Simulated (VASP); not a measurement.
The system is YbB2.

```xyz
3
Lattice="3.2503 0.0000 0.0000 -1.6252 2.8148 0.0000 0.0000 0.0000 3.7315" Properties=species:S:1:pos:R:3 pbc="T T T"
Yb    0.0000    0.0000    0.0000
B     1.6252    0.9383    1.8658
B     0.0000    1.8766    1.8658
```

Base run:

| Item | Value |
| --- | --- |
| Program | VASP 6.6.1 |
| Functional | PBE |
| Potentials or basis | VASP PAW PBE potentials, release 64 (Yb, B) |
| Cutoff | 520 eV |
| k mesh | 11 × 11 × 8 |
| Occupations | methfessel-paxton, width 0.1 eV |
| Spin | collinear spin, ferromagnetic start |
| Starting moments | [1.0, 0.0, 0.0] μB |

Its results: pressure 2.4 GPa; net moment -0.10 μB per cell; site moments Yb -0.08; B -0.01 μB.

**Question.** The run is repeated on the same cell with these changes: k mesh from 11 × 11 × 8 to 8 × 8 × 7. What comes out?

**Answer.** Pressure 3.0 GPa; net moment -0.08 μB per cell; site moments Yb -0.07; B -0.00 μB.

Caveats: the stress differs along the axes, from -0 to 8 GPa (at least some runs); the stress differs along the axes, from 0 to 9 GPa (at least some runs).

Time and hardware: of two timed runs behind this (PBE single point; inputs of 3 atoms), the shorter took 91 s of wall time and the longer 2.7 min, on one MPI rank of Intel Xeon 6975P-C (Granite Rapids). Launch command: `mpirun -np 1 vasp_std > vasp.out`. The hosts were shared with other jobs, which can slow a run.
